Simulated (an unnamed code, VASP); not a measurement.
**HgTe in VASP and in the unnamed code**

```
Hg Te
1.0
     4.96676    0.00000    0.00000
    -2.48338    4.30134    0.00000
     0.00000    0.00000   10.30474
Hg Te
3 3
Direct
  0.27756 0.27756 0.00000
  0.00000 0.72244 0.66667
  0.72244 0.00000 0.33333
  0.51377 0.51377 0.50000
  0.00000 0.48623 0.16667
  0.48623 0.00000 0.83333
```

Alike in both runs: functional PBE; k mesh 3 × 3 × 1; occupations gaussian, width 0.02 eV; no spin polarisation.

The unnamed code relaxed the structure, and its values are those at the end. VASP's run is a single point on that final structure, the one shown.

|  | VASP | unnamed code |
| --- | --- | --- |
| version | VASP 6.6.1 | unnamed code |
| potentials or method | VASP PAW PBE potentials, release 64 (Hg, Te), cutoff 520 eV | scalar-relativistic, plane waves, PAW |
| valence electrons in the cell | 54 | 108 |

```tsv
	VASP	unnamed code	unnamed code less VASP
gap on the k mesh at the Fermi level (eV)	1.01	1.02	+0.017
least direct gap on the mesh (eV)	1.01	1.02	+0.017
pressure (GPa)	0.1	0.0	-0.09
rms of the force components (eV/Å)	0.016	0.000	-0.0160
```

With one functional, cell and mesh, what is left measures potentials, basis and numerics. VASP's potentials hold 54 valence electrons a cell and the unnamed code's 108, so a difference there can come from the potentials and not from the codes.

The k mesh is coarse, so the values compare programs but aren't converged. Spin-orbit coupling is off throughout.

Run times:

|  | VASP | unnamed code |
| --- | --- | --- |
| wall time | not given | 36 s |
| run on | 1 core | 1 thread |
| processor | Intel Xeon Platinum 8488C (Sapphire Rapids) | AMD EPYC 7R43 (Zen 3) |
| launch command | `mpirun -np 1 vasp_std > vasp.out` | `dft run input.yaml --threads 1 --pin off --max-ram 2560MiB --backend cpu --events-out ev --progress --plain --runs-dir out` |

Each time is that of a single run on a host shared with other jobs, which can slow it. The unnamed code's time covers its whole relaxation, of 8 steps. The unnamed code was a development build. These times show the scale of the cost.
